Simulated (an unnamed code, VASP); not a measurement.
**MgCd3O4: VASP beside the unnamed code**

```
Mg Cd O
1.0
     3.30768    0.00000    0.00000
     0.00000    3.30768    0.00000
     0.00000    0.00000    9.33048
Mg Cd O
1 3 4
Direct
  0.00000 0.00000 0.00000
  0.50000 0.50000 0.24330
  0.00000 0.00000 0.50000
  0.50000 0.50000 0.75670
  0.00000 0.00000 0.23225
  0.50000 0.50000 0.50000
  0.00000 0.00000 0.76775
  0.50000 0.50000 0.00000
```

Alike in both runs: task single point; functional PBEsol; k mesh 12 × 12 × 4; occupations gaussian, width 0.1 eV; no spin polarisation.

|  | VASP | unnamed code |
| --- | --- | --- |
| version | VASP 6.6.1 | unnamed code |
| potentials or method | VASP PAW PBE potentials, release 64 (Mg, Cd, O) | scalar-relativistic, plane waves, PAW |
| plane-wave cutoff (eV) | 520 | 420 |
| valence electrons in the cell | 62 | 94 |

|  | VASP | unnamed code | unnamed code less VASP |
| --- | --- | --- | --- |
| gap on the k mesh at the Fermi level (eV) | none | none | - |
| pressure (GPa) | -4.8 | -5.8 | -1.03 |
| traceless stress, the component that is largest in VASP (GPa) | 0.06 | 0.17 | +0.109 |
| rms of the force components (eV/Å) | 0.014 | 0.026 | +0.0117 |

VASP's potentials were made for PBE, not for PBEsol. Atom by atom the forces differ by 0.014 eV/Å (rms over components). A gap of «none» marks a metal or a gap that the smearing closes. With one functional, cell and mesh, what is left measures potentials, basis and numerics. VASP's potentials hold 62 valence electrons a cell and the unnamed code's 94, so a difference there can come from the potentials and not from the codes.

Time and hardware:

|  | VASP | unnamed code |
| --- | --- | --- |
| wall time | not given | 99 s |
| run on | 1 core | 1 thread |
| processor | Intel Xeon Platinum 8488C (Sapphire Rapids) | AMD EPYC 7R43 (Zen 3) |
| launch command | `mpirun -np 1 vasp_std > vasp.out` | `dft run input.yaml --threads 1 --pin off --max-ram 2560MiB --backend cpu --events-out ev --progress --plain --runs-dir out` |

Each run was timed once on a shared host, so it is rough. A run may also have computed things that aren't shown. The unnamed code was a development build.
